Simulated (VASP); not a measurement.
Crystal: Ni.

```
Ni
1.0
     0.00000    1.77255    1.77255
     1.77255    0.00000    1.77255
     1.77255    1.77255    0.00000
Ni
1
Cartesian
  0.0000 0.0000 0.0000
```

Base run:

- Program: VASP 6.6.1
- Functional: LDA
- Potentials or basis: VASP PAW LDA potentials, release 64 (Ni)
- Cutoff: 600 eV
- k mesh: 15 × 15 × 15
- Occupations: fermi-dirac, width 0.1 eV
- Spin: no spin polarisation

Its results: band gap on the k mesh zero (band 5 reaches 8.68 eV, above the bottom of band 6 at 7.78 eV); pressure -21.0 GPa.

Q: The run is repeated on the same cell with these changes: k mesh from 15 × 15 × 15 to 8 × 8 × 8. What comes out?

A: Band gap on the k mesh zero (band 5 reaches 8.69 eV, above the bottom of band 6 at 7.77 eV); pressure -20.3 GPa.

Caveats: some runs use coarse meshes; the run has no spin polarisation.

Time and hardware: of two timed runs behind this (LDA single point), the shorter needed 5 s of wall time and the longer 13 s, on one MPI rank of Intel Xeon Platinum 8488C (Sapphire Rapids). The hosts were shared with other jobs, which can slow a run.
